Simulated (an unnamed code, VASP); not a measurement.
## One calculation of Be3CdSe4, two programs

```xyz
8
Lattice="-2.7319 2.7319 5.3652 2.7319 -2.7319 5.3652 2.7319 2.7319 -5.3652" Properties=species:S:1:pos:R:3 pbc="T T T"
Be    0.0000    0.0000    5.3652
Be    0.0000    2.7319    2.6826
Be    2.7319    0.0000    2.6826
Cd    0.0000    0.0000    0.0000
Se    1.2095   -1.2095    6.8322
Se   -1.2095    1.2095    6.8322
Se    1.5224    1.5224   -1.4670
Se    1.2095    1.2095    3.8981
```

Alike in both runs: functional PBE; k mesh 3 × 3 × 3; occupations gaussian, width 0.15 eV; no spin polarisation.

The unnamed code relaxed the structure, and its values are those at the end. VASP's run is a single point on that final structure, the one shown.

|  | VASP | unnamed code |
| --- | --- | --- |
| version | VASP 6.6.1 | unnamed code |
| potentials or method | VASP PAW PBE potentials, release 64 (Be, Cd, Se) | scalar-relativistic, plane waves, PAW |
| plane-wave cutoff (eV) | 520 | 420 |
| valence electrons in the cell | 42 | 90 |

The unnamed code gave:

* gap on the k mesh at the Fermi level (eV): 2.60
* least direct gap on the mesh (eV): 2.60
* pressure (GPa): -0.2
* rms of the force components (eV/Å): 0.013

Problem. Estimate VASP's values.

Solution. gap on the k mesh at the Fermi level (eV): 2.61; least direct gap on the mesh (eV): 2.61; pressure (GPa): 0.1; rms of the force components (eV/Å): 0.023.

The functional is the same, so the differences come from potentials, cutoffs and numerics. VASP's potentials hold 42 valence electrons a cell and the unnamed code's 90, so a difference there can come from the potentials and not from the codes.

The k mesh is coarse, so the values compare programs but aren't converged.

Cost of the runs:

|  | unnamed code | VASP |
| --- | --- | --- |
| wall time | 13 s | not given |
| run on | 1 thread | 1 core |
| processor | Intel Xeon 6975P-C (Granite Rapids) | Intel Xeon Platinum 8259CL (Skylake/Cascade Lake) |
| launch command | `dft run input.yaml --threads 1 --pin off --max-ram 2560MiB --backend cpu --events-out ev --progress --plain --runs-dir out` | `mpirun -np 1 vasp_std > vasp.out` |

Each run was timed once on a shared host, so it is rough. The unnamed code's time covers its whole relaxation, of 4 steps. The unnamed code was a development build. These times show the scale of the cost.
